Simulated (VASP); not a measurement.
# HoS4 (P-43m) in VASP: a series of runs, part 2 of 2

VASP 6.6.1.

### 3 Single point, PBEsol

This run uses another cell than the first one, of 22.59 Å³/atom.

Input file INCAR:

```
SYSTEM = HoS4
PREC     = Accurate       ! precision mode
ENCUT    = 500            ! plane-wave cutoff, eV
EDIFF    = 1E-6           ! SCF threshold, eV
ISMEAR   = 0              ! smearing method
SIGMA    = 0.1            ! smearing width, eV
LREAL    = .FALSE.        ! projectors in reciprocal space
LASPH    = .TRUE.         ! aspherical terms in the spheres
NELM     = 200            ! most SCF steps
ALGO     = Normal         ! electronic algorithm
ISIF     = 2              ! what is computed and relaxed
LWAVE    = .FALSE.        ! write WAVECAR
LCHARG   = .FALSE.        ! write CHGCAR
GGA      = PS             ! functional
NBANDS   = 24             ! bands
ISYM     = 0            
GGA_COMPAT= .FALSE.      
LMAXMIX  = 6              ! l up to which the mixer works
```

Input file KPOINTS:

```
Automatic mesh
0
G
  8 8 8
  0 0 0
```

Input file POSCAR:

```
HoS4
1.0
    4.8337917804      0.0000000000      0.0000000000
    0.0000000000      4.8337917804      0.0000000000
    0.0000000000      0.0000000000      4.8337917804
Ho S
1 4
Direct
    0.0000000000      0.0000000000      0.0000000000
    0.3088487922      0.3088487922      0.3088487922
    0.6911512078      0.6911512078      0.3088487922
    0.3088487922      0.6911512078      0.6911512078
    0.6911512078      0.3088487922      0.6911512078
```

Potentials or basis: VASP PAW PBE potentials, release 64 (Ho_3, S), 4f in core.

On the command line:

```
cat potpaw_PBE.64/Ho_3/POTCAR potpaw_PBE.64/S/POTCAR > POTCAR
mpirun -np 1 vasp_std > vasp.out
```

OUTCAR:

```text
SYSTEM = HoS4
   PREC = Accurate
   ENCUT = 500
   EDIFF = 1E-6
   ISMEAR = 0
   LREAL = .FALSE.
   LASPH = .TRUE.
   NELM = 200
   ISIF = 2
   GGA = PS
   ISYM = 0

 ion  position               nearest neighbor table
   1  0.000  0.000  0.000-   2 2.59   3 2.59   4 2.59   5 2.59
   2  0.309  0.309  0.309-   1 2.59   3 2.61   4 2.61   5 2.61
   3  0.691  0.691  0.309-   1 2.59   2 2.61   4 2.61   5 2.61
   4  0.309  0.691  0.691-   1 2.59   2 2.61   3 2.61   5 2.61
   5  0.691  0.309  0.691-   1 2.59   2 2.61   3 2.61   4 2.61

IMPORTANT INFORMATION: All symmetrisations will be switched off!
NOSYMM: (Re-)initialisation of all symmetry stuff for point group C_1.
[... 811 lines left out ...]
  -------------------------------------------------------------------------------------
  Total       -2.2039075     -2.2039508     -2.2039314      0.0001748     -0.0003293      0.0000843
  in kB      -31.2636829    -31.2642970    -31.2640208      0.0024801     -0.0046709      0.0011954
  external PRESSURE =     -31.2640002 kB  Pullay stress =       0.0000000 kB

 VOLUME and BASIS-vectors are now :
 -----------------------------------------------------------------------------
  energy-cutoff  :      500.00
  volume of cell :      112.94
      direct lattice vectors                 reciprocal lattice vectors
     4.833791780  0.000000000  0.000000000     0.206876929  0.000000000  0.000000000
     0.000000000  4.833791780  0.000000000     0.000000000  0.206876929  0.000000000
     0.000000000  0.000000000  4.833791780     0.000000000  0.000000000  0.206876929

 POSITION                                       TOTAL-FORCE (eV/Angst)
 -----------------------------------------------------------------------------------
      0.00000      0.00000      0.00000         0.000066      0.000057      0.000010
      1.49291      1.49291      1.49291         0.074299      0.074299      0.074267
      3.34088      3.34088      1.49291        -0.074413     -0.074452      0.074451
      1.49291      3.34088      3.34088         0.074384     -0.074307     -0.074345
      3.34088      1.49291      3.34088        -0.074336      0.074404     -0.074382
 -----------------------------------------------------------------------------------
    total drift:                                0.000001     -0.000160     -0.000055

  FREE ENERGIE OF THE ION-ELECTRON SYSTEM (eV)
  ---------------------------------------------------
  free  energy   TOTEN  =       -21.8730928473 eV

  energy  without entropy=      -21.8518955010  energy(sigma->0) =      -21.86249417
```

OSZICAR:

```text
N       E                     dE             d eps       ncg     rms          rms(c)
DAV:   1     0.230143123044E+03    0.23014E+03   -0.12836E+04 13344   0.117E+03
DAV:   2     0.182579188211E+01   -0.22832E+03   -0.21545E+03 19368   0.342E+02
DAV:   3    -0.213627411888E+02   -0.23189E+02   -0.21877E+02 20536   0.884E+01
DAV:   4    -0.220017204899E+02   -0.63898E+00   -0.62635E+00 15600   0.138E+01
DAV:   5    -0.220345926633E+02   -0.32872E-01   -0.32842E-01 21256   0.354E+00    0.256E+01
DAV:   6    -0.218880181458E+02    0.14657E+00   -0.23201E-01 19024   0.285E+00    0.152E+01
DAV:   7    -0.218771456634E+02    0.10872E-01   -0.29990E-01 20976   0.338E+00    0.739E-01
DAV:   8    -0.218731784010E+02    0.39673E-02   -0.34485E-02 16208   0.105E+00    0.571E-01
DAV:   9    -0.218730573827E+02    0.12102E-03   -0.46600E-03 21024   0.399E-01    0.177E-01
DAV:  10    -0.218730727529E+02   -0.15370E-04   -0.16422E-04 20976   0.799E-02    0.479E-02
DAV:  11    -0.218730912053E+02   -0.18452E-04   -0.27886E-05 16424   0.336E-02    0.158E-02
DAV:  12    -0.218730924544E+02   -0.12491E-05   -0.77393E-06 17728   0.202E-02    0.169E-02
DAV:  13    -0.218730928473E+02   -0.39283E-06   -0.16963E-06 11168   0.933E-03
   1 F= -.21873093E+02 E0= -.21862494E+02  d E =-.211973E-01
```

stdout:

```text
POSCAR found type information on POSCAR HoS
 POSCAR found :  2 types and       5 ions
 scaLAPACK will be used
 -----------------------------------------------------------------------------
|                                                                             |
|                                                                             |
|     You enforced a specific xc type in the INCAR file but a different       |
|     I HOPE YOU KNOW WHAT YOU ARE DOING!                                     |
|                                                                             |
 -----------------------------------------------------------------------------

 LDA part: xc-table for (Slater+PW92), standard interpolation
 POSCAR, INCAR and KPOINTS ok, starting setup
 FFT: planning ... GRIDC
 FFT: planning ... GRID_SOFT
 FFT: planning ... GRID
 WAVECAR not read
 entering main loop
```

Wall time 7.7 min (1 thread of Intel Xeon Platinum 8375C at 2.90GHz (Ice Lake), shared host); peak memory 0.63 GiB.

What came out:

- Free energy: -21.8731 eV
- Pressure: -3.1 GPa
- Largest force: 0.129 eV/Å
- Band gap on the k mesh: zero (an odd number of electrons rules out a gap without spin polarisation)

Forces on the atoms (eV/Å):
```
Ho   0.000  0.000  0.000
S    0.074  0.074  0.074
S   -0.074 -0.074  0.074
S    0.074 -0.074 -0.074
S   -0.074  0.074 -0.074
```

Levels at points of the mesh, in eV from the Fermi level:
```tsv
k point	band 14	band 15	band 16	band 17	band 18	band 19	band 20	band 21
(0.00, 0.00, 0.00)	-0.45	-0.45	-0.45	0.34	0.34	0.34	2.94	2.94
(0.50, 0.00, 0.00)	-2.22	-1.45	-0.64	-0.64	1.00	1.00	3.26	3.44
(0.00, 0.50, 0.00)	-2.22	-1.45	-0.64	-0.64	1.00	1.00	3.26	3.44
(0.00, 0.00, 0.50)	-2.22	-1.45	-0.64	-0.64	1.00	1.00	3.26	3.44
(0.50, 0.50, 0.00)	-1.00	-1.00	-0.22	0.15	0.15	0.49	3.61	4.44
(0.00, 0.50, 0.50)	-1.00	-1.00	-0.22	0.15	0.15	0.49	3.61	4.44
(0.50, 0.00, 0.50)	-1.00	-1.00	-0.22	0.15	0.15	0.49	3.61	4.44
(0.50, 0.50, 0.50)	-0.63	-0.63	-0.63	0.70	0.70	0.70	3.72	3.72
```

Caveat: the cell stands under tension; the PAW data sets were made with another functional, which shifts forces and pressure a little; spin-orbit coupling is left out, which moves the levels of the heavy elements; the 4f electrons are frozen in the core, so they carry no moment and show no levels; an odd number of electrons without spin polarisation forces a metal; a magnetic or distorted state may lie lower; the run has no spin polarisation.
